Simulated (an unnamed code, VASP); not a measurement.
## Ca4Zn3 in VASP and in the unnamed code

Contents of INCAR:

```
  ALGO = Fast
  EDIFF = 1E-6
  EDIFFG = -0.01
  ENCUT = 600
  GGA = PE
  IBRION = 2
  ISIF = 3
  ISMEAR = 0
  LASPH = T
  LCHARG = F
  LREAL = F
  LWAVE = F
  NELM = 60
  NSW = 100
  PREC = Accurate
  SIGMA = 0.1
```

KPOINTS

```
k-points
0
Gamma
  6 6 8
```

File POSCAR:

```
Ca4Zn3
1.0
    6.6872760772      0.0000000000      0.0000000000
   -3.3436380386      5.7913509649      0.0000000000
    0.0000000000      0.0000000000      5.4782711356
Ca Zn
4 3
Direct
    0.0000000000      0.0000000000      0.5000000000
    0.5000000000      0.0000000000      0.0000000000
    0.0000000000      0.5000000000      0.0000000000
    0.5000000000      0.5000000000      0.0000000000
    0.3333333333      0.6666666667      0.5000000000
    0.6666666667      0.3333333333      0.5000000000
    0.0000000000      0.0000000000      0.0000000000
```

Input for the unnamed code:

```yaml
crystal:
  lattice:
    - [6.6872760772, 0.0, 0.0]
    - [-3.3436380386, 5.7913509649, 0.0]
    - [0.0, 0.0, 5.4782711356]
  atoms:
    - { symbol: Ca, position: [0.0, 0.0, 0.5] }
    - { symbol: Ca, position: [0.5, 0.0, 0.0] }
    - { symbol: Ca, position: [0.0, 0.5, 0.0] }
    - { symbol: Ca, position: [0.5, 0.5, 0.0] }
    - { symbol: Zn, position: [0.3333333333, 0.6666666667, 0.5] }
    - { symbol: Zn, position: [0.6666666667, 0.3333333333, 0.5] }
    - { symbol: Zn, position: [0.0, 0.0, 0.0] }
basis:
  ecutwfc: 420
kpoints:
  mp_grid: { grid: [6, 6, 8] }
hamiltonian:
  xc: pbe
scf:
  occupations: { method: gaussian, width: 0.1 }
output:
  forces: true
  stress: true
  eigenvalues: true
  write_density: true
  write_potential: true
  elf: true
  volumetric_format: npy
relax:
  adjacent_minimum: "off"
  f_tol: 0.01
  max_steps: 80
  cell: { stress_tol: 0.05 }
```

Alike in both runs: task relaxation of cell and atoms; functional PBE; k mesh 6 × 6 × 8; occupations gaussian, width 0.1 eV; no spin polarisation.

|  | VASP | unnamed code |
| --- | --- | --- |
| version | VASP 6.6.1 | unnamed code |
| potentials or method | VASP PAW PBE potentials, release 64 (Ca_sv, Zn) | scalar-relativistic, plane waves, PAW |
| plane-wave cutoff (eV) | 600 | 420 |
| valence electrons in the cell | 76 | 76 |

|  | VASP | unnamed code | unnamed code less VASP |
| --- | --- | --- | --- |
| gap on the k mesh at the Fermi level, each at its own relaxed structure (eV) | none | none | - |
| relaxed volume (Å³/atom) | 30.41 | 30.36 | -0.056 |
| relaxed length of the cell vector where the two differ most in proportion (Å) | 5.465 | 5.456 | -0.0095 |

A gap of «none» marks a metal or a gap that the smearing closes.

Cost of the runs:

|  | VASP | unnamed code |
| --- | --- | --- |
| wall time | not given | 63 s |
| run on | 1 core | 1 thread |
| processor | Intel Xeon 8259CL | Intel Xeon Platinum 8488C (Sapphire Rapids) |
| launch command | `mpirun -np 1 vasp_std > vasp.out` | `dft run input.yaml --threads 1 --pin off --max-ram 2560MiB --backend cpu --events-out ev --progress --plain --runs-dir out` |

Each run was timed once on a shared host, so it is rough. The unnamed code's time covers its whole relaxation, of 4 steps. The unnamed code was a development build. These times show the scale of the cost.
